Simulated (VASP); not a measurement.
# SnPb2O3 (P4/nmm) in VASP: settings compared

The runs below take SnPb2O3 through single point, with PBE, PBEsol.

All numbers are computed with VASP 6.6.1; they aren't measurements. Logs are shortened: lines on timing, memory, paths and dates and some standing lists are left out, and cuts for length are marked.

## 1. The cell of the first run

It takes space group P4/nmm (No. 129, tetragonal). Conventional cell: a = 3.987 Å, b = 3.987 Å, c = 16.408 Å, α = 90.00°, β = 90.00°, γ = 90.00°. Within 3.0 Å of Sn (site symmetry 4mm) lie 4 O at 2.28 Å. Within 3.1 Å of Pb (site symmetry 4mm) lie 4 O at 2.33 Å. Within 3.1 Å of Pb (site symmetry 4mm) lie 4 O at 2.34 Å. O (site symmetry 2mm) has 2 Sn at 2.28 Å and 2 Pb at 2.34 Å and 4 O at 2.82 Å within 3.0 Å. Within 3.1 Å of O (site symmetry -4m2) lie 4 Pb at 2.33 Å and 4 O at 2.82 Å.

## 2. Single point, PBE

INCAR reads:

```
PREC     = Accurate       # precision mode
ENCUT    = 520            # plane-wave cutoff, eV
EDIFF    = 1E-6           # SCF threshold, eV
ISMEAR   = 0              # smearing method
SIGMA    = 0.02           # smearing width, eV
LREAL    = False          # projectors in reciprocal space
LASPH    = True           # aspherical terms in the spheres
NELM     = 100            # most SCF steps
ALGO     = Normal         # electronic algorithm
ISIF     = 2              # what is computed and relaxed
LWAVE    = False          # write WAVECAR
LCHARG   = False          # write CHGCAR
GGA      = PE             # functional
NBANDS   = 72             # bands
```

KPOINTS reads:

```
Automatic mesh
0
Gamma
  8 8 2
```

POSCAR reads:

```
SnPb2O3
1.0
    3.9871020000      0.0000000000      0.0000000000
    0.0000000000      3.9871020000      0.0000000000
    0.0000000000      0.0000000000     16.4079978000
Sn Pb O
2 4 6
Direct
    0.0000000000      0.5000000000      0.7413130000
    0.5000000000      0.0000000000      0.2586870000
    0.0000000000      0.5000000000      0.0740920000
    0.0000000000      0.5000000000      0.4012470000
    0.5000000000      0.0000000000      0.9259080000
    0.5000000000      0.0000000000      0.5987530000
    0.0000000000      0.0000000000      0.6733270000
    0.0000000000      0.0000000000      0.0000000000
    0.0000000000      0.0000000000      0.3266730000
    0.5000000000      0.5000000000      0.6733270000
    0.5000000000      0.5000000000      0.0000000000
    0.5000000000      0.5000000000      0.3266730000
```

Potentials or basis: VASP PAW PBE potentials, release 64 (Sn_d, Pb_d, O).

Command:

```console
cat potpaw_PBE.64/Sn_d/POTCAR potpaw_PBE.64/Pb_d/POTCAR potpaw_PBE.64/O/POTCAR > POTCAR
mpirun -np 1 vasp_std > vasp.out
```

OUTCAR:

```text
PREC = Accurate
   ENCUT = 520
   EDIFF = 1E-6
   ISMEAR = 0
   LREAL = False
   LASPH = True
   NELM = 100
   ISIF = 2
   GGA = PE

 ion  position               nearest neighbor table
   1  0.000  0.500  0.741-   7 2.28  10 2.28   7 2.28  10 2.28   6 3.66   6 3.66   6 3.66   6 3.66

   2  0.500  0.000  0.259-   9 2.28  12 2.28  12 2.28   9 2.28   4 3.66   4 3.66   4 3.66   4 3.66

   3  0.000  0.500  0.074-   8 2.33  11 2.33   8 2.33  11 2.33   5 3.72   5 3.72   5 3.72   5 3.72

   4  0.000  0.500  0.401-   9 2.34  12 2.34   9 2.34  12 2.34   2 3.66   2 3.66   2 3.66   2 3.66

   5  0.500  0.000  0.926-   8 2.33  11 2.33  11 2.33   8 2.33   3 3.72   3 3.72   3 3.72   3 3.72

   6  0.500  0.000  0.599-   7 2.34  10 2.34  10 2.34   7 2.34   1 3.66   1 3.66   1 3.66   1 3.66

   7  0.000  0.000  0.673-   1 2.28   1 2.28   6 2.34   6 2.34
   8  0.000  0.000  0.000-   3 2.33   5 2.33   3 2.33   5 2.33
   9  0.000  0.000  0.327-   2 2.28   2 2.28   4 2.34   4 2.34
  10  0.500  0.500  0.673-   1 2.28   1 2.28   6 2.34   6 2.34
  11  0.500  0.500  0.000-   3 2.33   5 2.33   5 2.33   3 2.33
  12  0.500  0.500  0.327-   2 2.28   2 2.28   4 2.34   4 2.34

  LATTYP: Found a simple tetragonal cell.
 ALAT       =     3.9871020000
 C/A-ratio  =     4.1152691353

  Lattice vectors:

 A1 = (   3.9871020000,   0.0000000000,   0.0000000000)
 A2 = (   0.0000000000,   3.9871020000,   0.0000000000)
 A3 = (   0.0000000000,   0.0000000000,  16.4079978000)

Analysis of symmetry for initial positions (statically):
=====================================================================
 Subroutine PRICEL returns:
 Original cell was already a primitive cell.

 Routine SETGRP: Setting up the symmetry group for a
 simple tetragonal supercell.

 Subroutine GETGRP returns: Found 16 space group operations
 (whereof  8 operations were pure point group operations)
 out of a pool of 16 trial point group operations.

The static configuration has the point symmetry D_2d.
 The point group associated with its full space group is D_4h.

Analysis of symmetry for dynamics (positions and initial velocities):
=====================================================================
 Subroutine PRICEL returns:
 Original cell was already a primitive cell.

 Routine SETGRP: Setting up the symmetry group for a
 simple tetragonal supercell.

 Subroutine GETGRP returns: Found 16 space group operations
 (whereof  8 operations were pure point group operations)
 out of a pool of 16 trial point group operations.

The dynamic configuration has the point symmetry D_2d.
 The point group associated with its full space group is D_4h.

 Subroutine INISYM returns: Found 16 space group operations
 (whereof  8 operations are pure point group operations),
 and found     1 'primitive' translations

----------------------------------------------------------------------------------------

                                     Primitive cell

  volume of cell :     260.8377

  direct lattice vectors                    reciprocal lattice vectors
     3.987102000  0.000000000  0.000000000     0.250808733  0.000000000  0.000000000
     0.000000000  3.987102000  0.000000000     0.000000000  0.250808733  0.000000000
     0.000000000  0.000000000 16.407997800     0.000000000  0.000000000  0.060945888

  length of vectors
     3.987102000  3.987102000 16.407997800     0.250808733  0.250808733  0.060945888

  position of ions in fractional coordinates (direct lattice)
     0.000000000  0.500000000  0.741313000
     0.500000000  0.000000000  0.258687000
     0.000000000  0.500000000  0.074092000
     0.000000000  0.500000000  0.401247000
     0.500000000  0.000000000  0.925908000
     0.500000000  0.000000000  0.598753000
     0.000000000  0.000000000  0.673327000
     0.000000000  0.000000000  0.000000000
     0.000000000  0.000000000  0.326673000
     0.500000000  0.500000000  0.673327000
     0.500000000  0.500000000  0.000000000
     0.500000000  0.500000000  0.326673000

  ion indices of the primitive-cell ions
   primitive index   ion index
                 1           1
                 2           2
                 3           3
                 4           4
                 5           5
                 6           6
                 7           7
                 8           8
                 9           9
                10          10
                11          11
                12          12

----------------------------------------------------------------------------------------

 KPOINTS: Automatic mesh

Automatic generation of k-mesh.
 Grid dimensions read from file:
 generate k-points for:    8    8    2

 Generating k-lattice:

  Cartesian coordinates                     Fractional coordinates (reciprocal lattice)
     0.031351092  0.000000000  0.000000000     0.125000000  0.000000000  0.000000000
     0.000000000  0.031351092  0.000000000     0.000000000  0.125000000  0.000000000
     0.000000000  0.000000000  0.030472944     0.000000000  0.000000000  0.500000000

  Length of vectors
     0.031351092  0.031351092  0.030472944

  Shift w.r.t. Gamma in fractional coordinates (k-lattice)
     0.000000000  0.000000000  0.000000000

 Subroutine IBZKPT returns following result:
 ===========================================

 Found     30 irreducible k-points:

 Following reciprocal coordinates:
            Coordinates               Weight
  0.000000  0.000000  0.000000      1.000000
  0.125000  0.000000  0.000000      4.000000
  0.250000  0.000000  0.000000      4.000000
  0.375000  0.000000  0.000000      4.000000
  0.500000  0.000000  0.000000      2.000000
  0.125000  0.125000  0.000000      4.000000
[... 16 lines left out ...]
  0.375000  0.125000  0.500000      8.000000
  0.500000  0.125000  0.500000      4.000000
 [... further k-points ...]
   k-points           NKPTS =     30   k-points in BZ     NKDIM =     30   number of bands    NBANDS=     72
   number of dos      NEDOS =    301   number of ions     NIONS =     12
   total plane-waves  NPLWV = 113400
   dimension x,y,z NGX =    30 NGY =   30 NGZ =  126
   dimension x,y,z NGXF=    60 NGYF=   60 NGZF=  252
   ions per type =               2   4   6
   NGX,Y,Z   is equivalent  to a cutoff of  12.51, 12.51, 12.77 a.u.
   NGXF,Y,Z  is equivalent  to a cutoff of  25.02, 25.02, 25.53 a.u.
 SYSTEM =  unknown system
   PREC   = accura    normal or accurate (medium, high low for compatibility)
   ISTART =      0    job   : 0-new  1-cont  2-samecut
   ICHARG =      2    charge: 1-file 2-atom 10-const
   ISPIN  =      1    spin polarized calculation?
   LNONCOLLINEAR =      F non collinear calculations
   LSORBIT =      F    spin-orbit coupling
   LASPH  =      T    aspherical Exc in radial PAW
   ENCUT  =  520.0 eV  38.22 Ry    6.18 a.u.   7.41  7.41 30.51*2*pi/ulx,y,z
   NELM   =    100;   NELMIN=  2; NELMDL= -5     # of ELM steps
   EDIFF  = 0.1E-05   stopping-criterion for ELM
   LREAL  =      F    real-space projection
   EDIFFG = 0.1E-04   stopping-criterion for IOM
   NSW    =      0    number of steps for IOM
   IBRION =     -1    ionic relax: 0-MD 1-quasi-New 2-CG
   NFREE  =      0    steps in history (QN), initial steepest desc. (CG)
   ISIF   =      2    stress and relaxation
   ISYM   =      2    0-nonsym 1-usesym 2-fastsym
   POTIM  = 0.5000    time-step for ionic-motion
   TEBEG  =    0.0;   TEEND  =   0.0 temperature during run
   PSTRESS=    0.0 pullay stress
   NELECT =     120.0000    total number of electrons
   NUPDOWN=      -1.0000    fix difference up-down
   EMIN   =  10.00;   EMAX   =-10.00  energy-range for DOS
   EFERMI =   0.00;   METHOD = LEGACY
   ISMEAR =     0;   SIGMA  =   0.02  broadening in eV -4-tet -1-fermi 0-gaus
   EFERMI_NEDOS =   21; number of points for ismear=-14 and -15
   IALGO  =     38    algorithm
   IMIX   =      4    mixing-type and parameters
     AMIX     =   0.40;   BMIX     =  1.00
     AMIX_MAG =   1.60;   BMIX_MAG =  1.00
  volume/ion in A,a.u.               =      21.74       146.68
  Fermi-wavevector in a.u.,A,eV,Ry     =   1.263800  2.388236 21.731109  1.597191
  Thomas-Fermi vector in A             =   2.397139
   LORBIT       =      0    0 simple, 1 ext, 2 COOP (PROOUT), +10 PAW based schemes
   GGA     = PE    functional components
   LHFCALC =     F    Hartree Fock is set to
   AEXX    =    0.0000 exact exchange contribution
   IVDW    =     0    specifies the selected vdW correction
   LEPSILON=     F    determine dielectric tensor
   LRPA    =     F    only Hartree local field effects (RPA)
 non-spin polarized calculation
 Gauss-broadening in eV      SIGMA  =   0.02
  energy-cutoff  :      520.00
  volume of cell :      260.84
 maximum number of plane-waves:      7086
 NGX is ok and might be reduce to    30

 number of electron     120.0000001 magnetization

 Free energy of the ion-electron system (eV)
  ---------------------------------------------------
  ext. energy  EPLUGINS =         0.00000000
  ---------------------------------------------------
  free energy    TOTEN  =       -65.63153993 eV

  energy without entropy =      -65.63153993  energy(sigma->0) =      -65.63153993

 E-fermi :   4.7513     XC(G=0):  -9.2255

 val. band max:        4.5900269288   @ k =   0.1250   0.0000   0.0000
 cond. band min:       5.6921902025   @ k =   0.0000   0.0000   0.5000
 fundamental gap:      1.1021632737
 Fermi energy:         4.7512732770

 k-point     1 :       0.0000    0.0000    0.0000
  band No.  band energies     occupation
      1     -16.5884      2.00000
      2     -16.5883      2.00000
      3     -16.3860      2.00000
      4     -16.3860      2.00000
      5     -16.3860      2.00000
      6     -16.3860      2.00000
[... 64 lines left out ...]
     71      10.0849      0.00000
     72      10.0851      0.00000
[... 1723 lines left out ...]
     71      10.3094      0.00000
     72      10.3138      0.00000

 [... further k-points ...]

------------------------ aborting loop because EDIFF is reached ----------------------------------------

  FORCE on cell =-STRESS in cart. coord.  units (eV):
  Direction    XX          YY          ZZ          XY          YZ          ZX
  --------------------------------------------------------------------------------------
  -------------------------------------------------------------------------------------
  Total        0.1650780      0.1650780      0.1642948      0.0000000      0.0000000      0.0000000
  in kB        1.0139803      1.0139803      1.0091696      0.0000000      0.0000000      0.0000000
  external PRESSURE =       1.0123768 kB  Pullay stress =       0.0000000 kB

 VOLUME and BASIS-vectors are now :
 -----------------------------------------------------------------------------
  energy-cutoff  :      520.00
  volume of cell :      260.84
      direct lattice vectors                 reciprocal lattice vectors
     3.987102000  0.000000000  0.000000000     0.250808733  0.000000000  0.000000000
     0.000000000  3.987102000  0.000000000     0.000000000  0.250808733  0.000000000
     0.000000000  0.000000000 16.407997800     0.000000000  0.000000000  0.060945888

 POSITION                                       TOTAL-FORCE (eV/Angst)
 -----------------------------------------------------------------------------------
      0.00000      1.99355     12.16346        -0.000000      0.000000      0.065165
      1.99355      0.00000      4.24454        -0.000000      0.000000     -0.065165
      0.00000      1.99355      1.21570        -0.000000     -0.000000      0.040789
      0.00000      1.99355      6.58366        -0.000000      0.000000      0.039750
      1.99355      0.00000     15.19230         0.000000      0.000000     -0.040789
      1.99355      0.00000      9.82434         0.000000      0.000000     -0.039750
      0.00000      0.00000     11.04795        -0.000000      0.000000     -0.012195
      0.00000      0.00000      0.00000        -0.000000     -0.000000      0.000000
      0.00000      0.00000      5.36005        -0.000000      0.000000      0.012195
      1.99355      1.99355     11.04795         0.000000     -0.000000     -0.012195
      1.99355      1.99355      0.00000         0.000000      0.000000      0.000000
      1.99355      1.99355      5.36005        -0.000000     -0.000000      0.012195
 -----------------------------------------------------------------------------------
    total drift:                                0.000000      0.000000      0.000000

  FREE ENERGIE OF THE ION-ELECTRON SYSTEM (eV)
  ---------------------------------------------------
  free  energy   TOTEN  =       -65.6315399302 eV

  energy  without entropy=      -65.6315399302  energy(sigma->0) =      -65.63153993
```

It took 13 min on 1 thread of Intel Xeon (Emerald Rapids), shared host; peak memory 0.62 GiB.

Results:

| Quantity | Value |
| --- | --- |
| Free energy | -65.6315 eV |
| Pressure | 0.1 GPa |
| Largest force | 0.065 eV/Å |
| Band gap on the k mesh | 1.10 eV (least direct gap 1.12 eV) |

Forces on the atoms (eV/Å):
```
Sn   0.000  0.000  0.065
Sn   0.000  0.000 -0.065
Pb   0.000  0.000  0.041
Pb   0.000  0.000  0.040
Pb   0.000  0.000 -0.041
Pb   0.000  0.000 -0.040
O    0.000  0.000 -0.012
O    0.000  0.000  0.000
O    0.000  0.000  0.012
O    0.000  0.000 -0.012
O    0.000  0.000  0.000
O    0.000  0.000  0.012
```

Levels at points of the mesh, in eV from the valence-band top:
| k point | band 57 | band 58 | band 59 | band 60 | band 61 | band 62 | band 63 | band 64 |
| --- | --- | --- | --- | --- | --- | --- | --- | --- |
| (0.00, 0.00, 0.00) | -1.25 | -1.14 | -0.97 | -0.02 | 1.10 | 1.81 | 1.81 | 3.70 |
| (0.50, 0.00, 0.00) | -1.35 | -1.35 | -1.01 | -1.01 | 1.95 | 1.95 | 2.85 | 2.85 |
| (0.50, 0.50, 0.00) | -1.47 | -1.47 | -0.65 | -0.65 | 1.13 | 1.13 | 2.28 | 2.28 |
| (0.00, 0.00, 0.50) | -1.25 | -1.25 | -0.70 | -0.08 | 1.10 | 1.75 | 1.85 | 3.70 |
| (0.50, 0.00, 0.50) | -1.38 | -1.38 | -0.99 | -0.99 | 1.95 | 1.95 | 2.86 | 2.86 |
| (0.50, 0.50, 0.50) | -1.48 | -1.48 | -0.65 | -0.65 | 1.24 | 1.24 | 1.77 | 1.77 |

Caveat: spin-orbit coupling is left out, which moves the levels of the heavy elements. A k mesh can miss the band edges.

## 3. Single point, PBEsol

INCAR reads:

```
  PREC = Accurate
  ENCUT = 520
  EDIFF = 1E-6
  ISMEAR = 0
  SIGMA = 0.02
  LREAL = F
  LASPH = T
  NELM = 100
  ALGO = Normal
  ISIF = 2
  LWAVE = F
  LCHARG = F
  GGA = PS
  NBANDS = 72
```

KPOINTS reads:

```
regular mesh
0
Gamma
  8 8 2
```

POSCAR is that of step 2.

Potentials or basis: VASP PAW PBE potentials, release 64 (Sn_d, Pb_d, O).

Command:

```console
cat potpaw_PBE.64/Sn_d/POTCAR potpaw_PBE.64/Pb_d/POTCAR potpaw_PBE.64/O/POTCAR > POTCAR
mpirun -np 1 vasp_std > vasp.out
```

It took 13 min on 1 thread of Intel Xeon (Emerald Rapids), shared host; peak memory 0.62 GiB.

Results (log left out):

```
Free energy            : -69.6358 eV
Pressure               : -3.1 GPa
Largest force          : 0.329 eV/Å
Band gap on the k mesh : 1.03 eV (least direct gap 1.06 eV)
```

Forces on the atoms (eV/Å):
```
Sn   0.000  0.000 -0.248
Sn   0.000  0.000  0.248
Pb   0.000  0.000 -0.317
Pb   0.000  0.000 -0.329
Pb   0.000  0.000  0.317
Pb   0.000  0.000  0.329
O    0.000  0.000 -0.029
O    0.000  0.000  0.000
O    0.000  0.000  0.029
O    0.000  0.000 -0.029
O    0.000  0.000  0.000
O    0.000  0.000  0.029
```

Stress tensor (GPa, compression positive):
```
-3.43  0.00  0.00
 0.00 -3.43  0.00
 0.00  0.00 -2.59
```

Levels at points of the mesh, in eV from the valence-band top:
```csv
k point,band 58,band 59,band 60,band 61,band 62,band 63
"(0.00, 0.00, 0.00)",-1.12,-0.96,-0.03,1.03,1.72,1.74
"(0.50, 0.00, 0.00)",-1.34,-1.01,-1.01,1.92,1.92,2.81
"(0.50, 0.50, 0.00)",-1.46,-0.65,-0.65,1.09,1.09,2.24
"(0.00, 0.00, 0.50)",-1.27,-0.68,-0.08,1.03,1.67,1.77
"(0.50, 0.00, 0.50)",-1.37,-0.99,-0.99,1.92,1.92,2.82
"(0.50, 0.50, 0.50)",-1.47,-0.65,-0.65,1.20,1.20,1.72
```

Caveat: the cell stands under tension; the PAW data sets were made with another functional, which shifts forces and pressure a little; spin-orbit coupling is left out, which moves the levels of the heavy elements.
